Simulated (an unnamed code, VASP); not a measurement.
Given: the input of a run of VASP 6.6.1 on HfIn4SiO6.

The input INCAR:

```
  PREC = Accurate
  ENCUT = 600
  EDIFF = 1E-7
  ISMEAR = -1
  SIGMA = 0.05
  LREAL = F
  LASPH = T
  NELM = 100
  ALGO = Normal
  ISIF = 3
  LWAVE = F
  LCHARG = F
  GGA = B5
  ALDAX = 1.0
  AGGAX = 1.0
  AGGAC = 1.0
  ALDAC = 0.0
  IBRION = 2
  NSW = 60
  EDIFFG = -0.01
```

The input KPOINTS:

```
regular mesh
0
Gamma
  4 4 3
```

Contents of POSCAR:

```
HfIn4SiO6
1.0
    2.7160300000     -4.7033200000      0.0044800000
    2.7160300000      4.7033200000      0.0044800000
   -1.8630900000      0.0000000000      7.4041500000
Hf In Si O
1 4 1 6
Direct
    0.2048000000      0.7952000000      0.0000000000
    0.3713900000      0.6286100000      0.5000000000
    0.5381200000      0.4618800000      0.0000000000
    0.0350000000      0.9650000000      0.5000000000
    0.7090700000      0.2909300000      0.5000000000
    0.8714600000      0.1285400000      0.0000000000
    0.1074100000      0.0691800000      0.8666700000
    0.9308200000      0.8925900000      0.1333300000
    0.8397500000      0.3782000000      0.8666900000
    0.6218000000      0.1602500000      0.1333100000
    0.1981300000      0.4689100000      0.1333800000
    0.5310900000      0.8018700000      0.8666200000
```

Potentials or basis: VASP PAW PBE potentials, release 64 (Hf_pv, In_d, Si, O).

Launch:

```bash
$ cat potpaw_PBE.64/Hf_pv/POTCAR potpaw_PBE.64/In_d/POTCAR potpaw_PBE.64/Si/POTCAR potpaw_PBE.64/O/POTCAR > POTCAR
$ mpirun -np 1 vasp_std > vasp.out
```

**Question.** Translate it to the unnamed code. Potentials there: unnamed-code PAW.

**Answer.** As run (the cutoff follows the program's own potentials):

File input.yaml:

```yaml
crystal:
  lattice:
    - [2.71603, -4.70332, 0.00448]
    - [2.71603, 4.70332, 0.00448]
    - [-1.86309, 0.0, 7.40415]
  atoms:
    - { symbol: Hf, position: [0.2048, 0.7952, 0.0] }
    - { symbol: In, position: [0.37139, 0.62861, 0.5] }
    - { symbol: In, position: [0.53812, 0.46188, 0.0] }
    - { symbol: In, position: [0.035, 0.965, 0.5] }
    - { symbol: In, position: [0.70907, 0.29093, 0.5] }
    - { symbol: Si, position: [0.87146, 0.12854, 0.0] }
    - { symbol: O, position: [0.10741, 0.06918, 0.86667] }
    - { symbol: O, position: [0.93082, 0.89259, 0.13333] }
    - { symbol: O, position: [0.83975, 0.3782, 0.86669] }
    - { symbol: O, position: [0.6218, 0.16025, 0.13331] }
    - { symbol: O, position: [0.19813, 0.46891, 0.13338] }
    - { symbol: O, position: [0.53109, 0.80187, 0.86662] }
hamiltonian:
  xc: blyp
  pseudopotentials: { kind: paw }
kpoints:
  mp_grid: { grid: [4, 4, 3] }
scf:
  occupations: { method: fermi_dirac, width: 0.05 }
output:
  forces: true
  stress: true
  eigenvalues: true
relax:
  f_tol: 0.01
  max_steps: 40
  cell: { stress_tol: 0.05 }
```

Potentials or basis: unnamed-code PAW.

Launch:

```sh
$ dft run input.yaml --threads 8 --pin off --max-ram 20480MiB --backend cpu --events-out ev --progress --plain --runs-dir out
```

Both were run:

|  | VASP | unnamed code | unnamed code less VASP |
| --- | --- | --- | --- |
| gap on the k mesh at the Fermi level, each at its own relaxed structure (eV) | none | none | - |
| relaxed volume (Å³/atom) | 16.44 | 16.46 | +0.019 |
| relaxed length of the cell vector where the two differ most in proportion (Å) | 7.792 | 7.799 | +0.0074 |

VASP's potentials were made for PBE, not for BLYP. A gap of «none» marks a metal or a gap that the smearing closes. VASP's potentials hold 102 valence electrons a cell and the unnamed code's 118, so a difference there can come from the potentials and not from the codes.

Neither program's run includes spin-orbit coupling. Noted on the unnamed code's run: the plane-wave basis is chosen anew once the cell has moved, so the energies of steps on either side of that aren't comparable.

Time and hardware:

- unnamed code: 28 s of wall time on 8 threads of an Arm Neoverse V2, started by `dft run input.yaml --threads 8 --pin off --max-ram 20480MiB --backend cpu --events-out ev --progress --plain --runs-dir out`.

Each run was timed once on a host shared with other jobs, which can slow it. The unnamed code's time covers its whole relaxation, of 8 steps. The unnamed code was a development build. These times show the scale of the cost.
